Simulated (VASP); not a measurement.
A run of VASP 6.6.1 is set up as follows.

INCAR

```
SYSTEM = Si2Sb2Se
PREC     = Accurate       ! precision mode
ENCUT    = 500            ! plane-wave cutoff, eV
EDIFF    = 1E-7           ! SCF threshold, eV
ISMEAR   = 0              ! smearing method
SIGMA    = 0.1            ! smearing width, eV
LREAL    = .False.        ! projectors in reciprocal space
LASPH    = .True.         ! aspherical terms in the spheres
NELM     = 120            ! most SCF steps
ALGO     = Normal         ! electronic algorithm
ISIF     = 3              ! what is computed and relaxed
LWAVE    = .False.        ! write WAVECAR
LCHARG   = .False.        ! write CHGCAR
GGA      = PE             ! functional
IBRION   = 2              ! ionic algorithm
NSW      = 100            ! ionic steps
EDIFFG   = -0.01          ! ionic threshold
GGA_COMPAT= .False.      
NELMIN   = 4
```

KPOINTS

```
regular mesh
0
Gamma
  10 10 10
  0 0 0
```

The input POSCAR:

```
Si2Sb2Se
1.0
   -2.5164402007      2.5164402007      4.4648294017
    2.5164402007     -2.5164402007      4.4648294017
    2.5164402007      2.5164402007     -4.4648294017
Si Sb Se
2 2 1
Direct
    0.3679186034      0.3679186034      0.0000000000
    0.6320813966      0.6320813966      0.0000000000
    0.7500000000      0.2500000000      0.5000000000
    0.2500000000      0.7500000000      0.5000000000
    0.0000000000      0.0000000000      0.0000000000
```

Potentials or basis: VASP PAW PBE potentials, release 64 (Si, Sb, Se).

Run with:

```bash
$ cat potpaw_PBE.64/Si/POTCAR potpaw_PBE.64/Sb/POTCAR potpaw_PBE.64/Se/POTCAR > POTCAR
$ mpirun -np 1 vasp_std > vasp.out
```

Q: Predict the space group after relaxing (to 0.1 Å).

A: I4/mmm (No. 139).

Q: Estimate the band gap on the k mesh.

A: Zero (bands 12 and 13 overlap by 2.88 eV).

Q: Predict the relaxed volume.

A: 22.64 Å³/atom.

The path:
| step | energy change (eV) | largest force (eV/Å) | pressure (GPa) | volume (Å³) |
| --- | --- | --- | --- | --- |
| 1 | 0.0000 | 0.0093 | 0.10 | 113.09 |
| 2 | -0.0003 | 0.0304 | -0.06 | 113.32 |
| 3 | -0.0003 | 0.0323 | -0.07 | 113.34 |
| 4 | -0.0004 | 0.0171 | -0.04 | 113.26 |
| 5 | -0.0005 | 0.0044 | -0.01 | 113.20 |

Caveat: spin-orbit coupling is left out, which moves the levels of the heavy elements.

Cost: the PBE cell relaxation behind this (5 atoms in its input) took 13 min of wall time on one MPI rank of virtual AMD Turin. The host was shared, so the time is rough.
